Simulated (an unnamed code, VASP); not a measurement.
# Two plane-wave programs on BaF2

```
Ba F
1.0
     0.00000    3.03433    3.03433
     3.03433    0.00000    3.03433
     3.03433    3.03433    0.00000
Ba F
1 2
Cartesian
  0.0000 0.0000 0.0000
  1.5172 1.5172 1.5172
  4.5515 4.5515 4.5515
```

Alike in both runs: task relaxation of the atoms; functional r2SCAN; k mesh 8 × 8 × 8; occupations fermi-dirac, width 0.02 eV; no spin polarisation.

```csv
,VASP,unnamed code
version,VASP 6.6.1,unnamed code
potentials or method,"VASP PAW PBE potentials, release 64 (Ba_sv, F)",PAW plane waves
plane-wave cutoff (eV),580,500
valence electrons in the cell,24,24
```

The unnamed code gave:

| Property | Result |
| --- | --- |
| gap on the k mesh at the Fermi level, each at its own relaxed structure (eV) | 7.67 |

Question: What did VASP give for the same quantities?

Answer: gap on the k mesh at the Fermi level, each at its own relaxed structure (eV): 7.59.

VASP's potentials were made for PBE, not for r2SCAN. The unnamed code's warnings: stress scf threshold loose.

Neither program's run includes spin-orbit coupling. Noted on VASP's run: the relaxation stopped at its first step, so nothing moved.

How long it took:

- unnamed code: 4.3 s of wall time on 2 threads of an Intel Xeon Platinum 8488C (Sapphire Rapids), started by `dft run input.yaml --threads 2 --pin off --max-ram 5632MiB --backend cpu --events-out ev --progress --plain --runs-dir out`.

Each time is that of a single run on a host shared with other jobs, which can slow it. The unnamed code's time covers its whole relaxation. The unnamed code was a development build.
